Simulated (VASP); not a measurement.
# SiO2 (P4_12_12) in VASP: a series of runs, part 3 of 3

VASP 6.6.1. Earlier steps stand in the parts before.

## Step 4: Electric field gradients, r2SCAN

File POSCAR:

```
SiO2
1.0
    4.9080000000      0.0000000000      0.0000000000
    0.0000000000      4.9080000000      0.0000000000
    0.0000000000      0.0000000000      6.7840000000
Si O
4 8
Direct
    0.3122958237      0.3122958237      0.0000000000
    0.1877041763      0.8122958237      0.2500000000
    0.6877041763      0.6877041763      0.5000000000
    0.8122958237      0.1877041763      0.7500000000
    0.2337000247      0.1301714344      0.1919950066
    0.3698285656      0.7337000247      0.4419950066
    0.7662999753      0.8698285656      0.6919950066
    0.6301714344      0.2662999753      0.9419950066
    0.7337000247      0.3698285656      0.5580049934
    0.8698285656      0.7662999753      0.3080049934
    0.2662999753      0.6301714344      0.0580049934
    0.1301714344      0.2337000247      0.8080049934
```

File INCAR.step1:

```
SYSTEM = SiO2
PREC = Accurate
ENCUT = 520
ISMEAR = -1
SIGMA = 0.02
LREAL = .False.
LASPH = .True.
NELM = 80
NBANDS = 44
GGA = PE
ALGO = Normal
EDIFF = 1E-4
LWAVE = .True.
LCHARG = .False.
```

File INCAR.step2:

```
SYSTEM = SiO2
PREC = Accurate
ENCUT = 520
EDIFF = 1E-8
ISMEAR = -1
SIGMA = 0.02
LREAL = .False.
LASPH = .True.
NELM = 80
ALGO = Normal
ISIF = 2
LWAVE = .False.
LCHARG = .False.
METAGGA = R2SCAN
LMIXTAU = .True.
LEFG = .True.
NBANDS = 44
ISTART = 1
```

File KPOINTS:

```
regular mesh
0
Gamma
  5 5 4
  0 0 0
```

Potentials or basis: VASP PAW PBE potentials, release 64 (Si, O).

Started as:

```console
> cat potpaw_PBE.64/Si/POTCAR potpaw_PBE.64/O/POTCAR > POTCAR
> cp INCAR.step1 INCAR
> mpirun -np 1 vasp_std > vasp.out
> cp INCAR.step2 INCAR
> mpirun -np 1 vasp_std > vasp.out
```

OUTCAR:

```text
SYSTEM = SiO2
   PREC = Accurate
   ENCUT = 520
   EDIFF = 1E-8
   ISMEAR = -1
   LREAL = .False.
   LASPH = .True.
   NELM = 80
   ISIF = 2
   METAGGA = R2SCAN
   ISTART = 1

 ion  position               nearest neighbor table
   1  0.312  0.312  0.000-   8 1.62  11 1.62   5 1.63  12 1.63   2 3.05   4 3.05   2 3.05   4 3.05

   2  0.188  0.812  0.250-   5 1.62  10 1.62   6 1.63  11 1.63   1 3.05   3 3.05   1 3.05   3 3.05

   3  0.688  0.688  0.500-   6 1.62   9 1.62   7 1.63  10 1.63   2 3.05   4 3.05   4 3.05   2 3.05

   4  0.812  0.188  0.750-   7 1.62  12 1.62   9 1.63   8 1.63   1 3.05   3 3.05   3 3.05   1 3.05

   5  0.234  0.130  0.192-   2 1.62   1 1.63
   6  0.370  0.734  0.442-   3 1.62   2 1.63
   7  0.766  0.870  0.692-   4 1.62   3 1.63
   8  0.630  0.266  0.942-   1 1.62   4 1.63
   9  0.734  0.370  0.558-   3 1.62   4 1.63
  10  0.870  0.766  0.308-   2 1.62   3 1.63
  11  0.266  0.630  0.058-   1 1.62   2 1.63
  12  0.130  0.234  0.808-   4 1.62   1 1.63

  LATTYP: Found a simple tetragonal cell.
 ALAT       =     4.9080000000
 C/A-ratio  =     1.3822330888

  Lattice vectors:

 A1 = (   4.9080000000,   0.0000000000,   0.0000000000)
 A2 = (   0.0000000000,   4.9080000000,   0.0000000000)
 A3 = (   0.0000000000,   0.0000000000,   6.7840000000)

Analysis of symmetry for initial positions (statically):
=====================================================================
 Subroutine PRICEL returns:
 Original cell was already a primitive cell.

 Routine SETGRP: Setting up the symmetry group for a
 simple tetragonal supercell.

 Subroutine GETGRP returns: Found  8 space group operations
 (whereof  2 operations were pure point group operations)
 out of a pool of 16 trial point group operations.

The static configuration has the point symmetry C_2 .
 The point group associated with its full space group is D_4 .

[... 1053 lines left out ...]
      1.81512      3.60100      2.99849         0.163639      0.044263     -0.266322
      3.76100      4.26912      4.69449        -0.044263      0.163639     -0.266322
      3.09288      1.30700      6.39049        -0.163639     -0.044263     -0.266322
      3.60100      1.81512      3.78551         0.044263      0.163639      0.266322
      4.26912      3.76100      2.08951         0.163639     -0.044263      0.266322
      1.30700      3.09288      0.39351        -0.044263     -0.163639      0.266322
      0.63888      1.14700      5.48151        -0.163639      0.044263      0.266322
 -----------------------------------------------------------------------------------
    total drift:                               -0.000000      0.000000     -0.000000

  FREE ENERGIE OF THE ION-ELECTRON SYSTEM (eV)
  ---------------------------------------------------
  free  energy   TOTEN  =      -119.0883699196 eV

  energy  without entropy=     -119.0883699196  energy(sigma->0) =     -119.08836992

 Electric field gradients (V/A^2)
---------------------------------------------------------------------
 ion       V_xx      V_yy      V_zz      V_xy      V_xz      V_yz
---------------------------------------------------------------------
   1      -0.089    -0.089     0.178     0.741     3.157    -3.157
   2      -0.089    -0.089     0.178    -0.741     3.157     3.157
   3      -0.089    -0.089     0.178     0.741    -3.157     3.157
   4      -0.089    -0.089     0.178    -0.741    -3.157    -3.157
   5     -47.886    43.046     4.840    21.743   -17.027   -53.036
   6      43.046   -47.886     4.840   -21.743    53.036   -17.027
   7     -47.886    43.046     4.840    21.743    17.027    53.036
   8      43.046   -47.886     4.840   -21.743   -53.036    17.027
   9     -47.886    43.046     4.840   -21.743    17.027   -53.036
  10      43.046   -47.886     4.840    21.743   -53.036   -17.027
  11     -47.886    43.046     4.840   -21.743   -17.027    53.036
  12      43.046   -47.886     4.840    21.743    53.036    17.027
---------------------------------------------------------------------

 Electric field gradients after diagonalization (V/A^2)
 (convention: |V_zz| > |V_xx| > |V_yy|)
----------------------------------------------------------------------
 ion       V_xx      V_yy      V_zz     asymmetry (V_yy - V_xx)/ V_zz
----------------------------------------------------------------------
   1       4.167     0.652    -4.819       0.729
   2       4.167     0.652    -4.819       0.729
   3       4.167     0.652    -4.819       0.729
   4       4.167     0.652    -4.819       0.729
   5     -53.660   -32.337    85.997       0.248
   6     -53.660   -32.337    85.997       0.248
   7     -53.660   -32.337    85.997       0.248
   8     -53.660   -32.337    85.997       0.248
   9     -53.660   -32.337    85.997       0.248
  10     -53.660   -32.337    85.997       0.248
  11     -53.660   -32.337    85.997       0.248
  12     -53.660   -32.337    85.997       0.248
----------------------------------------------------------------------

           NMR quadrupolar parameters

 Cq : quadrupolar parameter    Cq=e*Q*V_zz/h
 eta: asymmetry parameters     (V_yy - V_xx)/ V_zz
 Q  : nuclear electric quadrupole moment in mb (millibarn)
----------------------------------------------------------------------
 ion       Cq(MHz)       eta       Q (mb)
----------------------------------------------------------------------
   1      -0.012       0.729       1.000
   2      -0.012       0.729       1.000
   3      -0.012       0.729       1.000
   4      -0.012       0.729       1.000
   5       0.208       0.248       1.000
   6       0.208       0.248       1.000
   7       0.208       0.248       1.000
   8       0.208       0.248       1.000
   9       0.208       0.248       1.000
  10       0.208       0.248       1.000
  11       0.208       0.248       1.000
  12       0.208       0.248       1.000
----------------------------------------------------------------------
```

OUTCAR.step1:

```text
SYSTEM = SiO2
   PREC = Accurate
   ENCUT = 520
   ISMEAR = -1
   LREAL = .False.
   LASPH = .True.
   NELM = 80
[... 1103 lines left out ...]
      4.26912      3.76100      2.08951        -0.001903     -0.000572      0.003061
      1.30700      3.09288      0.39351        -0.000572      0.001903      0.003061
      0.63888      1.14700      5.48151         0.001903      0.000572      0.003061
 -----------------------------------------------------------------------------------
    total drift:                               -0.000000      0.000000     -0.000000

  FREE ENERGIE OF THE ION-ELECTRON SYSTEM (eV)
  ---------------------------------------------------
  free  energy   TOTEN  =       -94.7950289904 eV

  energy  without entropy=      -94.7950289904  energy(sigma->0) =      -94.79502899
```

It took 6.3 min on 1 thread of AMD EPYC 9R45 (Zen 5), shared host; peak memory 0.3 GiB.

What came out:

```yaml
Free_energy: -119.0884 eV
Pressure: -2.6 GPa
Largest_force: 0.316 eV/Å
Band_gap_on_the_k_mesh: 6.34 eV
Largest_electric_field_gradient_by_atom: Si -4.8; O +86.0 V/Å²
```

Forces on the atoms (eV/Å):
```
Si   0.050  0.050  0.000
Si  -0.050  0.050  0.000
Si  -0.050 -0.050  0.000
Si   0.050 -0.050  0.000
O    0.044 -0.164 -0.266
O    0.164  0.044 -0.266
O   -0.044  0.164 -0.266
O   -0.164 -0.044 -0.266
O    0.044  0.164  0.266
O    0.164 -0.044  0.266
O   -0.044 -0.164  0.266
O   -0.164  0.044  0.266
```

Stress tensor (GPa, compression positive):
```
-2.42  0.00  0.00
 0.00 -2.42  0.00
 0.00  0.00 -3.08
```

Electric field gradients, principal values (V/Å²):
```tsv
atom	least	middle	greatest (by size)
1 Si	0.652	4.167	-4.819
2 Si	0.652	4.167	-4.819
3 Si	0.652	4.167	-4.819
4 Si	0.652	4.167	-4.819
5 O	-32.337	-53.660	85.997
6 O	-32.337	-53.660	85.997
7 O	-32.337	-53.660	85.997
8 O	-32.337	-53.660	85.997
9 O	-32.337	-53.660	85.997
10 O	-32.337	-53.660	85.997
11 O	-32.337	-53.660	85.997
12 O	-32.337	-53.660	85.997
```

Caveat: without QUAD_EFG the Cq values of the log hold for a quadrupole moment of 1 mb, not for the nuclei; the PAW data sets were made with another functional, which shifts forces and pressure a little. A k mesh can miss the band edges.

## Step 5: Summary

| level | cell | smearing | gap on the mesh (eV) | pressure (GPa) | largest force (eV/Å) |
| --- | --- | --- | --- | --- | --- |
| PBE | as given, atomic positions A | fermi-dirac 0.02 eV | 5.88 | 9.7 | 0.89 |
| r2SCAN | as given, atomic positions A | tetrahedron | 6.50 | 4.9 | 0.77 |
| r2SCAN | as given, atomic positions B | fermi-dirac 0.02 eV | 6.34 | -2.6 | 0.32 |

Alike in all rows: task electric field gradients; potentials or basis VASP PAW PBE potentials, release 64 (Si, O); no spin polarisation; k mesh 5 × 5 × 4; cutoff (eV) 520.

The pressure there spans -2.6 GPa (r2SCAN) to 9.7 GPa (PBE); a positive pressure means that this level wants a larger cell, a negative one a smaller.

Caveats: the cell stands under pressure (at least some runs); the PAW data sets were made with another functional, which shifts forces and pressure a little (at least some runs).

Total energies depend on the potentials used, so only differences within one code and one set of settings carry meaning.
